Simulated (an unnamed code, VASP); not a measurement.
Na: VASP beside the unnamed code

```
Na
1.0
     3.47374    0.00000    0.00000
    -1.73687    3.00835    0.00000
     0.00000    0.00000   11.27640
Na
4
Cartesian
  0.0000 0.0000 0.0000
  0.0000 0.0000 5.6382
  0.0000 2.0056 2.8191
  1.7369 1.0028 8.4573
```

Alike in both runs: task single point; functional LDA; k mesh 11 × 11 × 3; occupations fermi-dirac, width 0.1 eV; no spin polarisation.

|  | VASP | unnamed code |
| --- | --- | --- |
| version | VASP 6.6.1 | unnamed code |
| potentials or method | VASP PAW LDA potentials, release 64 (Na_pv) | plane waves (420 eV) with PAW, scalar-relativistic |
| plane-wave cutoff (eV) | 520 | 420 |
| valence electrons in the cell | 28 | 36 |

|  | VASP | unnamed code | unnamed code less VASP |
| --- | --- | --- | --- |
| pressure (GPa) | 1.4 | 1.5 | +0.01 |
| traceless stress, the component that is largest in VASP (GPa) | 0.24 | 0.23 | -0.001 |

The unnamed code warns that its potentials were made for another functional, while VASP's fit it. LDA's correlation is that of Perdew and Zunger in VASP and of Perdew and Wang (1992) in the unnamed code. VASP's potentials hold 28 valence electrons a cell and the unnamed code's 36, so a difference there can come from the potentials and not from the codes.

Run times:

|  | VASP | unnamed code |
| --- | --- | --- |
| wall time | not given | 1.8 s |
| run on | 1 core | 2 threads |
| processor | Intel Xeon 8259CL | Arm Neoverse V2 |
| launch command | `mpirun -np 1 vasp_std > vasp.out` | not recorded |

Each run was timed once on a host shared with other jobs, which can slow it. A time includes anything else that the run computed. The unnamed code was a development build. These times show the scale of the cost.
